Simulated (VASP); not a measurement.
Here is a VASP 6.6.1 calculation.

The input INCAR:

```
SYSTEM = Be
PREC = Accurate ; ENCUT = 520
EDIFF = 1E-7 ; ISMEAR = -1
SIGMA = 0.24 ; LREAL = Auto
LASPH = .True. ; NELM = 100
ALGO = Normal ; ISIF = 2
LWAVE = .False. ; LCHARG = .False.
GGA = PE ; NBANDS = 60
```

Contents of KPOINTS:

```
regular mesh
0
Gamma
  2 2 2
  0 0 0
```

The input POSCAR:

```
Be
1.0
    6.9826430000      0.0000000000      0.0000000000
   -3.4913210000      6.0471460000      0.0000000000
    0.0000000000      0.0000000000      7.2945340000
Be
36
Direct
    0.0489488996      0.0329080859      0.0202343289
    0.1276821133      0.2386084278      0.2139821406
   -0.0483940114     -0.0755066936      0.5002238663
    0.0112095246      0.1500211835      0.7112448856
   -0.0063113138      0.3810392539     -0.0127903989
    0.0628970112      0.5609588391      0.2289796716
    0.0266033158      0.4154191085      0.4924783406
    0.1691833495      0.6376231035      0.7323017481
   -0.0377498324      0.6859599553     -0.0102542534
    0.1993219402      0.9193923877      0.3742802487
   -0.0733765162      0.6505382870      0.5199098393
    0.0845396759      0.9078828260      0.7575809503
    0.3044993090     -0.0408126412     -0.0369043451
    0.4133285878      0.2349042011      0.2775639952
    0.4658589400      0.0326600350      0.5097104215
    0.5357997871      0.1930497461      0.7197992360
    0.3157512371      0.2551120810      0.0065391429
    0.4271186034      0.5023361434      0.2385758981
    0.2322131417      0.1816394048      0.5310688798
    0.3062830362      0.4406541532      0.7025945729
    0.2981494907      0.6754095238      0.0339843505
    0.5126168596      0.9237250101      0.2287054937
    0.3008546136      0.6934510925      0.4709142489
    0.4850279889      0.7848826537      0.7454348695
    0.7140231334      0.0310394358     -0.0295975041
    0.8027416638      0.2266358378      0.2597424318
    0.7669107526      0.0783840840      0.5673563246
    0.8677388034      0.3673137708      0.7389094355
    0.7015966325      0.3777649820     -0.0114195095
    0.7561919877      0.5686153435      0.2875166529
    0.6732493381      0.3284028532      0.4758631600
    0.6089322647      0.4894871068      0.7731268372
    0.7094895548      0.7343960275      0.0422919408
    0.8179952780      0.9127115502      0.2600303186
    0.6210429686      0.6664300812      0.4604817799
    0.7980337634      0.8369568057      0.7195524759
```

Potentials or basis: VASP PAW PBE potentials, release 64 (Be).

Launch:

```bash
$ cat potpaw_PBE.64/Be/POTCAR > POTCAR
$ mpirun -np 1 vasp_std > vasp.out
```

(1) What does it give for the pressure?

(2) Predict the largest force.

(3) Estimate the band gap on the k mesh.

Answers

(1) 8.1 GPa.

(2) 4.873 eV/Å.

(3) zero (bands 36 and 37 overlap by 0.53 eV).

Caveat: the k points lie up to 0.52 Å⁻¹ apart, too coarse for converged energies and pressures of a metal; forces of over 1 eV/Å act on the atoms, so gaps and moduli don't describe the material at rest.

The PBE single point behind this (36 atoms in its input) took 11 min on one MPI rank of Intel Xeon 6975P-C (Granite Rapids). The host was shared with other jobs, which can slow a run.
